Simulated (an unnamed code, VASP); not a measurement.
**Two plane-wave programs on InSe2**

```xyz
6
Lattice="3.8500 0.0000 0.0000 0.0000 3.8500 0.0000 0.0000 0.0000 8.3330" Properties=species:S:1:pos:R:3 pbc="T T T"
In    0.0000    1.9250    5.8630
In    1.9250    0.0000    2.4700
Se    0.0000    1.9250    3.0480
Se    1.9250    0.0000    5.2850
Se    0.0000    0.0000    0.0000
Se    1.9250    1.9250    0.0000
```

Alike in both runs: task single point; functional PBE; k mesh 12 × 12 × 6; occupations gaussian, width 0.15 eV; no spin polarisation.

|  | VASP | unnamed code |
| --- | --- | --- |
| version | VASP 6.6.1 | unnamed code |
| potentials or method | VASP PAW PBE potentials, release 64 (In_d, Se) | scalar-relativistic, plane waves, PAW |
| plane-wave cutoff (eV) | 500 | 420 |
| valence electrons in the cell | 50 | 90 |

The unnamed code gave:

- gap on the k mesh at the Fermi level (eV): none
- pressure (GPa): 10.1
- traceless stress, the component that is largest in VASP (GPa): 4.02
- rms of the force components (eV/Å): 0.055

What did VASP give for the same quantities?

gap on the k mesh at the Fermi level (eV): none; pressure (GPa): 10.2; traceless stress, the component that is largest in VASP (GPa): 4.02; rms of the force components (eV/Å): 0.055.

Atom by atom the forces differ by 0.001 eV/Å (rms over components). A gap of «none» marks a metal or a gap that the smearing closes. VASP's potentials hold 50 valence electrons a cell and the unnamed code's 90, so a difference there can come from the potentials and not from the codes.

Time and hardware:

- unnamed code: 6.7 s of wall time on 4 threads of an Intel Xeon 6975P-C (Granite Rapids), started by `dft run input.yaml --threads 4 --pin off --max-ram 8192MiB --backend cpu --events-out ev --progress --plain --runs-dir out`.

Each time is that of a single run on a shared host, so it is rough. A time includes anything else that the run computed. The unnamed code was a development build. These times show the scale of the cost.
